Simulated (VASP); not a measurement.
## Li7CaNb8O24 (a cell with a defect): single point with PBE

Li7CaNb8O24 (a cell with a defect):

```
Li Nb O Ca
1.0
     2.59495    1.49820    4.67222
    -5.18990    2.99639    9.34445
     0.00000   -5.99278    9.34445
Li Nb O Ca
7 8 24 1
Direct
  0.72045 0.36105 0.36474
  0.21084 0.11540 0.11106
  0.73767 0.36112 0.85227
  0.21917 0.11558 0.60512
  0.70857 0.85829 0.37027
  0.20618 0.61060 0.11665
  0.71646 0.85052 0.86287
  0.02644 0.49880 0.49564
  0.50744 0.24716 0.25086
  0.98744 0.49600 0.01533
  0.51334 0.23942 0.76142
  0.97877 0.01359 0.50117
  0.49985 0.76106 0.24443
  0.99748 0.00235 0.00265
  0.47811 0.74902 0.75991
  0.29411 0.31924 0.44042
  0.62377 0.44721 0.14102
  0.88871 0.14537 0.31199
  0.39018 0.07165 0.38884
  0.78074 0.19443 0.06707
  0.13694 0.38592 0.19575
  0.26767 0.32289 0.94072
  0.68484 0.42769 0.64177
  0.89686 0.13745 0.81690
  0.39719 0.06234 0.88789
  0.78863 0.19047 0.56983
  0.16639 0.38885 0.68975
  0.28666 0.84067 0.42235
  0.63567 0.94922 0.12822
  0.88631 0.63875 0.32455
  0.39509 0.57369 0.38972
  0.78707 0.69081 0.07200
  0.13704 0.88402 0.19246
  0.25926 0.82378 0.93932
  0.64146 0.94357 0.63017
  0.84408 0.64310 0.83884
  0.38223 0.56573 0.88190
  0.77709 0.69008 0.57572
  0.13365 0.87739 0.69104
  0.23564 0.61845 0.62013
```

| Property | Result |
| --- | --- |
| Program | VASP 6.6.1 |
| Task | single point |
| Functional | PBE |
| Potentials or basis | VASP PAW PBE potentials, release 64 (Li_sv, Nb_sv, O, Ca_sv) |
| Cutoff | 650 eV |
| k mesh | 1 × 1 × 1, shifted |
| Occupations | gaussian, width 0.01 eV |
| Spin | collinear spin |
| Fixed moment | 1 μB |

```
Pressure                                              : 2.7 GPa
Largest force                                         : 0.070 eV/Å
Net moment                                            : 1.00 μB per cell
Site moments                                          : Li +0.00; Nb +0.05, +0.07, +0.11, +0.14, +0.12, +0.10, +0.15 (each value once); O -0.00, +0.01, +0.00, -0.01 (each value once); Ca +0.00 μB
Valence electrons inside the program's atomic spheres : Li 2.06; Nb 10.44, 10.42, 10.43 (each value once); O 5.07, 5.08, 5.06, 5.09 (each value once); Ca 8.26
```

Forces on the atoms (eV/Å):
```
Li   0.002  0.007 -0.001
Li   0.001  0.002 -0.003
Li  -0.003 -0.004  0.003
Li  -0.001 -0.001 -0.004
Li   0.004  0.001 -0.004
Li   0.000  0.003 -0.003
Li  -0.001 -0.009  0.003
Nb   0.010  0.000  0.008
Nb  -0.011  0.015  0.029
Nb  -0.009  0.000  0.017
Nb   0.012  0.019  0.011
Nb  -0.002  0.016  0.017
Nb   0.005  0.003  0.006
Nb   0.011 -0.003  0.023
Nb   0.012 -0.003  0.023
O   -0.028  0.005  0.000
O    0.015 -0.002 -0.005
O   -0.006 -0.016 -0.010
O   -0.010 -0.003 -0.009
O   -0.003 -0.011 -0.004
O    0.024  0.004  0.004
O    0.002  0.008 -0.004
O    0.051  0.006  0.010
O   -0.016 -0.002 -0.014
O   -0.008 -0.002 -0.004
O    0.003 -0.021  0.002
O    0.006  0.002 -0.029
O   -0.024  0.042  0.000
O    0.005 -0.011 -0.015
O    0.003 -0.021  0.005
O   -0.011  0.008 -0.016
O   -0.007 -0.006 -0.008
O    0.014  0.011  0.003
O   -0.005  0.013 -0.006
O    0.008 -0.006 -0.011
O   -0.036 -0.060  0.005
O   -0.017  0.007  0.003
O   -0.008 -0.010 -0.030
O    0.011  0.007 -0.001
Ca   0.006  0.012  0.008
```

Stress tensor (GPa, compression positive):
```
 3.12 -0.10  0.15
-0.10  4.12  0.28
 0.15  0.28  0.96
```

It took 8.3 min on 1 thread of Intel(R) Xeon(R) 6975P-C (Granite Rapids), on a shared host, peak memory 1.3 GiB.

Caveat: the total moment is fixed, so each spin has its own Fermi level and the state may be an excited one.
